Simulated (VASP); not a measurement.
Set up this calculation in VASP 6.6.1, as the native input.

| Quantity | Value |
| --- | --- |
| Task | relaxation of cell and atoms |
| Functional | PBE |
| Potentials or basis | VASP PAW PBE potentials, release 64 (Nd_3, Sc_sv, Cl), 4f in core |
| Cutoff | 500 eV |
| k mesh | 4 × 4 × 4 |
| Occupations | gaussian, width 0.1 eV |
| Spin | no spin polarisation |
| Dipole correction | no |
| Further INCAR settings | ALGO = Normal; EDIFF = 1e-07; IBRION = 2; EDIFFG = -0.04; NSW = 90; ISIF = 3 |

The structure of Nd2ScCl2 lies in POSCAR:

```
Nd2ScCl2
1.0
    4.9797492700      0.0000000000      0.0000000000
    0.0000000000      4.9797492700      0.0000000000
    0.0000000000      0.0000000000      6.4402643500
Nd Sc Cl
2 1 2
Direct
    0.0000000000      0.5000000000      0.0000000000
    0.5000000000      0.0000000000      0.0000000000
    0.5000000000      0.5000000000      0.0000000000
    0.5000000000      0.5000000000      0.6724774500
    0.5000000000      0.5000000000      0.3275225500
```

The cell was generated, and may not be a known phase.

These files were run (other wordings do the same):

INCAR

```
PREC = Accurate
ENCUT = 500
EDIFF = 1E-7
ISMEAR = 0
SIGMA = 0.1
LREAL = F
LASPH = T
NELM = 200
ALGO = Normal
ISIF = 3
LWAVE = F
LCHARG = F
GGA = PE
IBRION = 2
NSW = 90
EDIFFG = -0.04
GGA_COMPAT = F
NELMIN = 4
LMAXMIX = 6
```

KPOINTS

```
regular mesh
0
Gamma
  4 4 4
```

Potentials or basis: VASP PAW PBE potentials, release 64 (Nd_3, Sc_sv, Cl), 4f in core.

The run is started by

```sh
$ cat potpaw_PBE.64/Nd_3/POTCAR potpaw_PBE.64/Sc_sv/POTCAR potpaw_PBE.64/Cl/POTCAR > POTCAR
$ mpirun -np 1 vasp_std > vasp.out
```

It gave:

```yaml
Relaxed_volume: 60.65 Å³/atom
Relaxed_cell: a = 5.956 Å, b = 5.956 Å, c = 8.549 Å, α = 90.00°, β = 90.00°, γ = 90.00°
Space_group_after_relaxing_to_0.1_Å: P4/mmm (No. 123)
Energy_gained_by_relaxing: 1188.4 meV/atom
Ionic_steps: 19
Pressure_after_relaxing: 0.0 GPa
Band_gap_on_the_k_mesh: zero (an odd number of electrons rules out a gap without spin polarisation)
```

Caveat: the volume moved by over 15 % at a fixed basis, so the end points are rough; spin-orbit coupling is left out, which moves the levels of the heavy elements; this functional lacks dispersion, which binds layers or chains, so the pressure and a relaxed spacing across them are unreliable; the 4f electrons are frozen in the core, so they carry no moment and show no levels; the run has no spin polarisation.

Wall time 9.6 min on 1 thread of Intel(R) Xeon(R) 6975P-C (Granite Rapids), on a shared host, peak memory 0.29 GiB.
